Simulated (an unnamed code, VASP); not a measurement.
Two plane-wave programs on Be3Te4

```
Be Te
1.0
     0.00000    4.30259    4.30259
     4.30259    0.00000    4.30259
     4.30259    4.30259    0.00000
Be Te
3 4
Direct
  0.00000 0.00000 0.00000
  0.25000 0.25000 0.25000
  0.75000 0.75000 0.75000
  0.87801 0.87801 0.87801
  0.87801 0.87801 0.36596
  0.87801 0.36596 0.87801
  0.36596 0.87801 0.87801
```

Alike in both runs: task relaxation of cell and atoms; functional PBE; k mesh 3 × 3 × 3; occupations gaussian, width 0.2 eV; no spin polarisation.

|  | VASP | unnamed code |
| --- | --- | --- |
| version | VASP 6.6.1 | unnamed code |
| potentials or method | VASP PAW PBE potentials, release 64 (Be, Te), cutoff 600 eV | scalar-relativistic, plane waves, PAW |
| valence electrons in the cell | 30 | 70 |

|  | VASP | unnamed code | unnamed code less VASP |
| --- | --- | --- | --- |
| gap on the k mesh at the Fermi level, each at its own relaxed structure (eV) | none | none | - |
| relaxed volume (Å³/atom) | 44.76 | 44.10 | -0.667 |
| relaxed cell length with the largest relative difference (Å) | 7.624 | 7.586 | -0.0381 |

A gap of «none» marks a metal or a gap that the smearing closes. VASP's potentials hold 30 valence electrons a cell and the unnamed code's 70, so a difference there can come from the potentials and not from the codes.

The k mesh is coarse, so the values compare programs but aren't converged. Neither program's run includes spin-orbit coupling. Noted on VASP's run: the volume moved by over 15 %.

Time and hardware:

- unnamed code: 28 s of wall time on 1 thread of an AMD EPYC 7R43 (Zen 3), started by `dft run input.yaml --threads 1 --pin off --max-ram 2560MiB --backend cpu --events-out ev --progress --plain --runs-dir out`.

Each time is that of a single run on a host shared with other jobs, which can slow it. The unnamed code's time covers its whole relaxation, of 10 steps. The unnamed code was a development build. These times show the scale of the cost.
